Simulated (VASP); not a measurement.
HfBr3F2, 6 atoms in the cell. The structure is tetragonal, space group P4mm (No. 99). Conventional cell: a = 3.825 Å, b = 3.825 Å, c = 9.799 Å, α = 90.00°, β = 90.00°, γ = 90.00°. Within 2.5 Å of Hf (site symmetry 4mm) lie 1 F at 1.88 Å. Within 3.9 Å of Br (site symmetry 2mm) lie 8 Br at 2.70 to 3.83 Å and 4 F at 3.69 to 3.77 Å. Within 3.4 Å of Br (site symmetry 4mm) lie 5 F at 2.58 to 2.82 Å and 4 Hf at 2.91 Å. Within 3.4 Å of F (site symmetry 4mm) lie 1 Br at 2.58 Å and 4 Hf at 3.10 Å. Within 2.5 Å of F (site symmetry 4mm) lie 1 Hf at 1.88 Å. The cell was generated, and may not be a known phase.

```yaml
Program: VASP 6.6.1
Task: single point
Functional: PBE
Potentials_or_basis: VASP PAW PBE potentials, release 64 (Hf_pv, Br, F)
Cutoff: 600 eV
k_mesh: 4 × 4 × 2
Occupations: gaussian, width 0.2 eV
Spin: no spin polarisation
Dipole_correction: no
Further_INCAR_settings: ALGO = Normal; EDIFF = 1e-06; NBANDS = 32
```

Potentials or basis: VASP PAW PBE potentials, release 64 (Hf_pv, Br, F).

Run with:

```sh
$ cat potpaw_PBE.64/Hf_pv/POTCAR potpaw_PBE.64/Br/POTCAR potpaw_PBE.64/F/POTCAR > POTCAR
$ mpirun -np 1 vasp_std > vasp.out
```

Hardware: 1 thread of Intel(R) Xeon(R) Processor (Emerald Rapids) (shared host).

Problem. Estimate the wall time of this run.

Solution. Wall time 110 s on 1 thread of Intel(R) Xeon(R) Processor (Emerald Rapids), on a shared host, peak memory 0.3 GiB. Counts: scf iterations 18, k points 12.
